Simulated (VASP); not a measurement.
Ba2Be:

```
Ba Be
1.0
     0.00000    3.59869    3.59869
     3.59869    0.00000    3.59869
     3.59869    3.59869    0.00000
Ba Be
2 1
Direct
  0.25000 0.25000 0.25000
  0.75000 0.75000 0.75000
  0.50000 0.50000 0.50000
```

The cell was generated, and may not be a known phase.

```yaml
Program: VASP 6.6.1
Task: relaxation of cell and atoms
Functional: PBE
Potentials_or_basis: VASP PAW PBE potentials, release 64 (Ba_sv, Be)
Cutoff: 600 eV
k_mesh: 4 × 4 × 4
Occupations: gaussian, width 0.1 eV
Spin: no spin polarisation
```

At the start: pressure 7.1 GPa; volume 31.07 Å³/atom.

Q: How do energy, volume and symmetry change on relaxing?

A: Over 4 steps the energy falls by 181.4 meV/atom and the volume is 41.80 Å³/atom (+34.5 %); space group Fm-3m (No. 225, to 0.1 Å) before and after.

The path:
```csv
step,energy change (eV),largest force (eV/Å),pressure (GPa),volume (Å³)
1,0.0000,0.0000,7.10,93.21
2,-0.4942,0.0000,1.58,113.06
3,-0.5375,0.0000,-0.43,129.42
4,-0.5442,0.0000,-0.09,125.39
```

Final structure:
```xyz
3
Lattice="0.0000 3.9726 3.9726 3.9726 0.0000 3.9726 3.9726 3.9726 0.0000" Properties=species:S:1:pos:R:3 pbc="T T T"
Ba    1.9863    1.9863    1.9863
Ba    5.9589    5.9589    5.9589
Be    3.9726    3.9726    3.9726
```

Caveat: the k points lie up to 0.34 Å⁻¹ apart in the final cell, too coarse for converged energies and pressures of a metal; the volume moved by over 15 % at a fixed basis, so the end points are rough.

The PBE cell relaxation behind this (3 atoms in its input) took 81 s on one MPI rank of Intel Xeon 8481C. The command was `mpirun -np 1 vasp_std > vasp.out`. The host was shared with other jobs.
